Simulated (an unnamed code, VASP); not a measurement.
# CoPdO2: VASP beside the unnamed code

```xyz
4
Lattice="1.4311 0.8262 5.9456 -1.4311 0.8262 5.9456 0.0000 -1.6524 5.9456" Properties=species:S:1:pos:R:3 pbc="T T T"
Co    0.0000    0.0000    8.9184
Pd    0.0000    0.0000    0.0000
O     0.0000    0.0000    2.0127
O     0.0000    0.0000   15.8240
```

Alike in both runs: task single point; functional PBE; k mesh 12 × 12 × 12; occupations gaussian, width 0.15 eV; no spin polarisation.

```csv
,VASP,unnamed code
version,VASP 6.6.1,unnamed code
potentials or method,"VASP PAW PBE potentials, release 64 (Co, Pd, O)","scalar-relativistic, plane waves, PAW"
plane-wave cutoff (eV),520,420
valence electrons in the cell,31,47
```

```tsv
	VASP	unnamed code	unnamed code less VASP
gap on the k mesh at the Fermi level (eV)	none	none	-
pressure (GPa)	0.2	0.3	+0.05
traceless stress, the component that is largest in VASP (GPa)	0.18	0.28	+0.101
rms of the force components (eV/Å)	0.014	0.007	-0.0075
```

Atom by atom the forces differ by 0.021 eV/Å (rms over components). A gap of «none» marks a metal or a gap that the smearing closes. VASP's potentials hold 31 valence electrons a cell and the unnamed code's 47, so a difference there can come from the potentials and not from the codes.

Run times:

|  | VASP | unnamed code |
| --- | --- | --- |
| wall time | not given | 2.8 s |
| run on | 1 core | 2 threads |
| processor | Intel Xeon 8259CL | AMD EPYC 9R45 (Zen 5) |
| launch command | `mpirun -np 1 vasp_std > vasp.out` | `dft run input.yaml --threads 2 --pin off --max-ram 5120MiB --backend cpu --events-out ev --progress --plain --runs-dir out` |

Each time is that of a single run on a host shared with other jobs, which can slow it. A run may also have computed things that aren't shown. The unnamed code was a development build. These times show the scale of the cost.
